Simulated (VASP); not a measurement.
A run of VASP 6.6.1:

INCAR

```
SYSTEM = Mn3Si
PREC = Accurate ; ENCUT = 500
EDIFF = 1E-6 ; ISMEAR = 0
SIGMA = 0.05 ; LREAL = .False.
LASPH = .True. ; NELM = 200
ALGO = Normal ; ISIF = 2
LWAVE = .False. ; LCHARG = .False.
ISPIN = 2 ; MAGMOM = 2.64 -0.8 -0.8 0
LORBIT = 11 ; LMAXMIX = 4
GGA = CA ; NBANDS = 34
GGA_COMPAT = .False.
```

File KPOINTS:

```
regular mesh
0
Gamma
  12 12 12
  0 0 0
```

File POSCAR:

```
Mn3Si
1.0
    0.0000000000      2.7622651294      2.7622651294
    2.7622651294      0.0000000000      2.7622651294
    2.7622651294      2.7622651294      0.0000000000
Mn Si
3 1
Direct
    0.5000000000      0.5000000000      0.5000000000
    0.2500000000      0.2500000000      0.2500000000
    0.7500000000      0.7500000000      0.7500000000
    0.0000000000      0.0000000000      0.0000000000
```

Potentials or basis: VASP PAW LDA potentials, release 64 (Mn_pv, Si).

Run with:

```console
$ cat potpaw_LDA.64/Mn_pv/POTCAR potpaw_LDA.64/Si/POTCAR > POTCAR
$ mpirun -np 1 vasp_std > vasp.out
```

Hardware: 1 thread of Oxide Virtual Turin-like Processor, with other jobs on the host.

**Question.** How long does it take, and how much memory?

**Answer.** Wall time 8.5 min on 1 thread of Oxide Virtual Turin-like Processor (shared host), peak memory 0.21 GiB. Counts: scf iterations 24, k points 72.
